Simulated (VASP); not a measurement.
Input of a VASP 6.6.1 run:

File INCAR:

```
SYSTEM = Al2Cu
  PREC = Accurate
  ENCUT = 600
  EDIFF = 1E-6
  ISMEAR = 0
  SIGMA = 0.1
  LREAL = .FALSE.
  LASPH = .TRUE.
  NELM = 80
  ALGO = Fast
  ISIF = 3
  LWAVE = .FALSE.
  LCHARG = .FALSE.
  GGA = CA
  IBRION = 2
  NSW = 100
  EDIFFG = -0.002
```

KPOINTS

```
Automatic mesh
0
G
  10 10 14
  0 0 0
```

POSCAR

```
Al2Cu
1.0
    4.1051820000      0.0000000000      0.0000000000
    0.0000000000      4.1051820000      0.0000000000
    0.0000000000      0.0000000000      2.8913130000
Al Cu
2 1
Direct
    0.5000000000      0.0000000000      0.5000000000
    0.0000000000      0.5000000000      0.5000000000
    0.0000000000      0.0000000000      0.0000000000
```

Potentials or basis: VASP PAW LDA potentials, release 64 (Al, Cu).

Run with:

```sh
$ cat potpaw_LDA.64/Al/POTCAR potpaw_LDA.64/Cu/POTCAR > POTCAR
$ mpirun -np 1 vasp_std > vasp.out
```

Q: Predict the band gap on the k mesh.

A: Zero (an odd number of electrons rules out a gap without spin polarisation).

Q: Estimate the relaxed cell.

A: a = 4.046 Å, b = 4.046 Å, c = 2.824 Å, α = 90.00°, β = 90.00°, γ = 90.00°.

The path:
```tsv
step	energy change (eV)	largest force (eV/Å)	pressure (GPa)	volume (Å³)
1	0.0000	0.0000	-4.78	48.73
2	-0.0349	0.0000	2.18	45.38
3	-0.0400	0.0000	-0.05	46.23
4	-0.0400	0.0000	0.25	46.18
5	-0.0402	0.0000	-0.15	46.33
6	-0.0402	0.0000	-0.28	46.31
7	-0.0402	0.0000	-0.24	46.28
8	-0.0403	0.0000	0.03	46.27
9	-0.0403	0.0000	-0.20	46.26
10	-0.0403	0.0000	0.05	46.25
11	-0.0403	0.0000	-0.09	46.26
12	-0.0403	0.0000	-0.05	46.26
13	-0.0403	0.0000	0.19	46.26
14	-0.0403	0.0000	-0.12	46.26
15	-0.0403	0.0000	0.10	46.20
16	-0.0403	0.0000	-0.09	46.24
17	-0.0403	0.0000	0.21	46.22
18	-0.0403	0.0000	-0.13	46.23
19	-0.0403	0.0000	0.11	46.23
20	-0.0403	0.0000	0.04	46.23
21	-0.0403	0.0000	-0.20	46.23
22	-0.0403	0.0000	0.17	46.23
23	-0.0403	0.0000	-0.05	46.23
24	-0.0403	0.0000	0.17	46.22
25	-0.0403	0.0000	-0.09	46.23
26	-0.0403	0.0000	0.08	46.23
27	-0.0403	0.0000	-0.18	46.23
28	-0.0403	0.0000	0.16	46.23
29	-0.0403	0.0000	-0.03	46.23
30	-0.0403	0.0000	0.03	46.23
31	-0.0403	0.0000	-0.14	46.24
32	-0.0403	0.0000	0.14	46.23
33	-0.0403	0.0000	-0.07	46.23
34	-0.0403	0.0000	-0.01	46.23
```

Caveat: the highest band is partly filled, so the run has too few bands.

Timing: the LDA cell relaxation behind this (3 atoms in its input) needed 8.1 min on one MPI rank of Intel Xeon 6975P-C (Granite Rapids). The host was shared with other jobs, which can slow a run.
